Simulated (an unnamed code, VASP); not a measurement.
Two plane-wave programs on GaN

The input POSCAR:

```
GaN
1.0
    0.0000000000      2.1085153689      2.1085153689
    2.1085153689      0.0000000000      2.1085153689
    2.1085153689      2.1085153689      0.0000000000
Ga N
1 1
Direct
    0.5000000000      0.5000000000      0.5000000000
    0.0000000000      0.0000000000      0.0000000000
```

INCAR.step1

```
ALGO = Normal ; EDIFF = 1E-5
ENCUT = 1000 ; GGA = PE
GGA_COMPAT = False ; ISIF = 2
ISMEAR = 0 ; LASPH = True
LCHARG = False ; LREAL = False
LWAVE = True ; NBANDS = 16
NELM = 120 ; PREC = Accurate
SIGMA = 0.01
```

File INCAR.step2:

```
AEXX = 0.1 ; ALGO = Normal
EDIFF = 1E-6 ; ENCUT = 1000
GGA = PE ; GGA_COMPAT = False
ISIF = 2 ; ISMEAR = 0
ISTART = 1 ; LASPH = True
LCHARG = False ; LHFCALC = True
LREAL = False ; LWAVE = False
NBANDS = 16 ; NELM = 120
PREC = Accurate ; PRECFOCK = Normal
SIGMA = 0.01
```

Contents of KPOINTS:

```
k-points
0
Gamma
  6 6 6
```

Input for the unnamed code:

```yaml
crystal:
  lattice:
    - [0.0, 2.1085153689, 2.1085153689]
    - [2.1085153689, 0.0, 2.1085153689]
    - [2.1085153689, 2.1085153689, 0.0]
  atoms:
    - { symbol: Ga, position: [0.5, 0.5, 0.5] }
    - { symbol: "N", position: [0.0, 0.0, 0.0] }
kpoints:
  mp_grid: { grid: [6, 6, 6] }
hamiltonian:
  xc: { exchange: pbe, correlation: pbe, exx: { coeff: 0.1 } }
scf:
  occupations: { method: fixed }
  n_extra_bands: 4
output:
  forces: true
  stress: true
  eigenvalues: true
```

Alike in both runs: task single point; functional PBE-based global hybrid with a share of 0.1 of exact exchange; k mesh 6 × 6 × 6; no spin polarisation.

|  | VASP | unnamed code |
| --- | --- | --- |
| version | VASP 6.6.1 | unnamed code |
| potentials or method | VASP PAW PBE potentials, release 64 (Ga_d, N_h) | plane waves |
| plane-wave cutoff (eV) | 1000 | 420 |
| occupations | gaussian, width 0.01 eV | fixed |
| valence electrons in the cell | 18 | 18 |

```csv
,VASP,unnamed code,unnamed code less VASP
gap on the k mesh at the Fermi level (eV),1.39,1.39,-0.001
```

VASP's potentials were made for PBE, not for PBE-based global hybrid. The unnamed code's warnings: stress exchange threshold loose, stress scf threshold loose.

The k mesh is coarse, so the values compare programs but aren't converged.

Time and hardware:

- unnamed code: 4.3 s of wall time on 4 threads of an Arm Neoverse V1, started by `dft run input.yaml --threads 4 --pin off --max-ram 3686MiB --backend cpu --events-out ev --progress --plain --runs-dir out`.

Each time is that of a single run on a shared host, so it is rough. A run may also have computed things that aren't shown. The unnamed code was a development build. These times show the scale of the cost.
